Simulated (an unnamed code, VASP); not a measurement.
# GaN: VASP beside the unnamed code

POSCAR

```
GaN
1.0
   -3.1799996605      0.0000000000      0.0000000000
   -1.5899998302     -2.7539604900      0.0000000000
    0.0000000000      0.0000000000     16.3320000000
Ga N
4 4
Direct
    0.3333333333      0.3333333333      0.4151588905
    0.3333333333      0.3333333333      0.0988473549
    0.6666666667      0.6666666667      0.5733146583
    0.6666666667      0.6666666667      0.2570031227
    0.3333333333      0.3333333333      0.5337757164
    0.3333333333      0.3333333333      0.2174641807
    0.6666666667      0.6666666667      0.0593084129
    0.6666666667      0.6666666667      0.3756199486
```

Contents of INCAR.step1:

```
ALGO = Normal ; EDIFF = 1E-4
ENCUT = 520 ; GGA = PE
ISMEAR = 0 ; LASPH = T
LCHARG = F ; LREAL = F
LWAVE = T ; NBANDS = 46
NELM = 60 ; PREC = Accurate
SIGMA = 0.05
```

File INCAR.step2:

```
ALGO = Normal ; EDIFF = 1E-7
ENCUT = 520 ; ISIF = 2
ISMEAR = 0 ; ISTART = 1
LASPH = T ; LCHARG = T
LELF = T ; LMIXTAU = T
LREAL = F ; LVHAR = T
LWAVE = F ; METAGGA = R2SCAN
NBANDS = 46 ; NELM = 60
PREC = Accurate ; SIGMA = 0.05
```

Contents of KPOINTS:

```
k-points
0
Gamma
  10 10 3
```

Input for the unnamed code:

```yaml
crystal:
  lattice:
    - [-3.1799996605, 0.0, 0.0]
    - [-1.5899998302, -2.75396049, 0.0]
    - [0.0, 0.0, 16.332]
  atoms:
    - { symbol: Ga, position: [0.3333333333, 0.3333333333, 0.4151588905] }
    - { symbol: Ga, position: [0.3333333333, 0.3333333333, 0.0988473549] }
    - { symbol: Ga, position: [0.6666666667, 0.6666666667, 0.5733146583] }
    - { symbol: Ga, position: [0.6666666667, 0.6666666667, 0.2570031227] }
    - { symbol: "N", position: [0.3333333333, 0.3333333333, 0.5337757164] }
    - { symbol: "N", position: [0.3333333333, 0.3333333333, 0.2174641807] }
    - { symbol: "N", position: [0.6666666667, 0.6666666667, 0.0593084129] }
    - { symbol: "N", position: [0.6666666667, 0.6666666667, 0.3756199486] }
basis:
  ecutwfc: 500
kpoints:
  mp_grid: { grid: [10, 10, 3] }
hamiltonian:
  xc: r2scan
scf:
  occupations: { method: gaussian, width: 0.05 }
output:
  forces: true
  stress: true
  eigenvalues: true
```

Alike in both runs: task single point; functional r2SCAN; k mesh 10 × 10 × 3; occupations gaussian, width 0.05 eV; no spin polarisation.

|  | VASP | unnamed code |
| --- | --- | --- |
| version | VASP 6.6.1 | unnamed code |
| potentials or method | VASP PAW PBE potentials, release 64 (Ga_d, N), cutoff 520 eV | scalar-relativistic, plane waves, PAW |
| valence electrons in the cell | 72 | 72 |

|  | VASP | unnamed code | unnamed code less VASP |
| --- | --- | --- | --- |
| gap on the k mesh at the Fermi level (eV) | none | none | - |
| rms of the force components (eV/Å) | 0.774 | 0.777 | +0.0029 |

VASP's potentials were made for PBE, not for r2SCAN. Atom by atom the forces differ by 0.021 eV/Å (rms over components). A gap of «none» marks a metal or a gap that the smearing closes.

Time and hardware:

|  | VASP | unnamed code |
| --- | --- | --- |
| wall time | not given | 25 s |
| run on | 1 core | 2 threads |
| processor | Intel Xeon 8259CL | virtual AMD Turin (Zen 5) |
| launch command | `mpirun -np 1 vasp_std > vasp.out` | `dft run input.yaml --threads 2 --pin off --max-ram 5120MiB --backend cpu --events-out ev --progress --plain --runs-dir out` |

Each run was timed once on a host shared with other jobs, which can slow it. A run may also have computed things that aren't shown. The unnamed code was a development build.
